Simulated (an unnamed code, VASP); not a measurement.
## CdMo: VASP beside the unnamed code

INCAR

```
PREC = Accurate
ENCUT = 600
EDIFF = 1E-7
ISMEAR = 0
SIGMA = 0.1
LREAL = False
LASPH = True
NELM = 80
ALGO = Fast
ISIF = 3
LWAVE = False
LCHARG = False
GGA = PE
IBRION = 2
NSW = 100
EDIFFG = -0.01
```

The input KPOINTS:

```
regular mesh
0
Gamma
  24 24 12
```

File POSCAR:

```
CdMo
1.0
    2.8860905875      0.0000000000      0.0000000000
   -1.4430452938      2.4994277664      0.0000000000
    0.0000000000      0.0000000000      4.9720610444
Cd Mo
1 1
Direct
    0.6666666667      0.3333333333      0.0000000000
    0.0000000000      0.0000000000      0.5000000000
```

Input for the unnamed code:

```yaml
crystal:
  lattice:
    - [2.8860905875, 0.0, 0.0]
    - [-1.4430452938, 2.4994277664, 0.0]
    - [0.0, 0.0, 4.9720610444]
  atoms:
    - { symbol: Cd, position: [0.6666666667, 0.3333333333, 0.0] }
    - { symbol: Mo, position: [0.0, 0.0, 0.5] }
basis:
  ecutwfc: 420
kpoints:
  mp_grid: { grid: [24, 24, 12] }
hamiltonian:
  xc: pbe
scf:
  occupations: { method: gaussian, width: 0.1 }
output:
  forces: true
  stress: true
  eigenvalues: true
relax:
  adjacent_minimum: "off"
  f_tol: 0.01
  max_steps: 80
  cell: { stress_tol: 0.05 }
```

Alike in both runs: task relaxation of cell and atoms; functional PBE; k mesh 24 × 24 × 12; occupations gaussian, width 0.1 eV; no spin polarisation.

```csv
,VASP,unnamed code
version,VASP 6.6.1,unnamed code
potentials or method,"VASP PAW PBE potentials, release 64 (Cd, Mo_sv)","scalar-relativistic, plane waves, PAW"
plane-wave cutoff (eV),600,420
valence electrons in the cell,26,34
```

```csv
,VASP,unnamed code,unnamed code less VASP
"gap on the k mesh at the Fermi level, each at its own relaxed structure (eV)",none,none,-
relaxed volume (Å³/atom),17.95,17.88,-0.068
relaxed length of the cell vector where the two differ most in proportion (Å),5.013,5.004,-0.0086
```

A gap of «none» marks a metal or a gap that the smearing closes. VASP's potentials hold 26 valence electrons a cell and the unnamed code's 34, so a difference there can come from the potentials and not from the codes.

How long it took:

|  | VASP | unnamed code |
| --- | --- | --- |
| wall time | not given | 187 s |
| run on | 1 core | 1 thread |
| processor | virtual AMD Turin | Arm Neoverse V1 |
| launch command | `mpirun -np 1 vasp_std > vasp.out` | `dft run input.yaml --threads 1 --pin off --max-ram 2560MiB --backend cpu --events-out ev --progress --plain --runs-dir out` |

Each run was timed once on a host shared with other jobs, which can slow it. The unnamed code's time covers its whole relaxation, of 6 steps. The unnamed code was a development build.
